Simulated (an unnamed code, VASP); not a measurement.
WC: VASP beside the unnamed code

```
W C
1.0
     2.90650    0.00000    0.00000
    -1.45325    2.51710    0.00000
     0.00000    0.00000    2.83660
W C
1 1
Cartesian
  0.0000 0.0000 0.0000
  1.4533 0.8390 1.4183
```

Alike in both runs: functional PBE; k mesh 13 × 13 × 12; occupations fermi-dirac, width 0.05 eV; collinear spin.

The unnamed code relaxed the structure, and its values are those at the end. VASP's run is a single point on that final structure, the one shown.

|  | VASP | unnamed code |
| --- | --- | --- |
| version | VASP 6.6.1 | unnamed code |
| potentials or method | VASP PAW PBE potentials, release 64 (W_sv, C_h) | plane-wave PAW, scalar-relativistic |
| plane-wave cutoff (eV) | 1300 | 420 |
| valence electrons in the cell | 18 | 18 |

|  | VASP | unnamed code | unnamed code less VASP |
| --- | --- | --- | --- |
| pressure (GPa) | 6.7 | 5.5 | -1.12 |
| net moment per atom (μB) | 0.00 | 0.00 | 0.000 |

The functional is the same, so the differences come from potentials, cutoffs and numerics. The unnamed code's warnings: seeded moment not kept, stress scf threshold loose.

Spin-orbit coupling is off throughout.

Time and hardware:

|  | VASP | unnamed code |
| --- | --- | --- |
| wall time | not given | 28 s |
| run on | 1 core | 1 thread |
| processor | Intel Xeon 6975P-C (Granite Rapids) | Arm Neoverse N1 |
| launch command | `mpirun -np 1 vasp_std > vasp.out` | `dft run input.yaml --threads 1 --pin off --max-ram 3072MiB --backend cpu --events-out ev --progress --plain --runs-dir out` |

Each time is that of a single run on a shared host, so it is rough. The unnamed code's time covers its whole relaxation. The unnamed code was a development build.
